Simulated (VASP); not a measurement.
NbSi, 2 atoms in the cell. The structure is cubic, space group Pm-3m (No. 221). The conventional cell has a = 3.152 Å, b = 3.152 Å, c = 3.152 Å, α = 90.00°, β = 90.00°, γ = 90.00°. Within 3.6 Å of Nb (site symmetry m-3m) lie 8 Si at 2.73 Å and 6 Nb at 3.15 Å. Within 3.6 Å of Si (site symmetry m-3m) lie 8 Nb at 2.73 Å and 6 Si at 3.15 Å. 

```yaml
Program: VASP 6.6.1
Task: single point
Functional: PBE-based screened hybrid with 25 % exact exchange
Potentials_or_basis: VASP PAW PBE potentials, release 64 (Nb_sv, Si)
Cutoff: 400 eV
k_mesh: 4 × 4 × 4
Occupations: fermi-dirac, width 0.05 eV
Spin: no spin polarisation
Dipole_correction: no
Grid_for_exact_exchange_PRECFOCK: Normal
Share_of_exact_exchange: 0.25
Further_INCAR_settings: ALGO = Normal; EDIFF = 1e-06; NBANDS = 16
Screening_parameter: 0.3 1/Å
```

Potentials or basis: VASP PAW PBE potentials, release 64 (Nb_sv, Si).

Command:

```sh
$ cat potpaw_PBE.64/Nb_sv/POTCAR potpaw_PBE.64/Si/POTCAR > POTCAR
$ cp INCAR.step1 INCAR
$ mpirun -np 1 vasp_std > vasp.out
$ cp INCAR.step2 INCAR
$ mpirun -np 1 vasp_std > vasp.out
```

Hardware: 1 thread of Intel Xeon 8259CL, on a shared host.

Problem. How long does it take, and how much memory?

Solution. It took 4.8 min on 1 thread of Intel Xeon 8259CL (shared host), peak memory 0.24 GiB. Counts: k points 10.
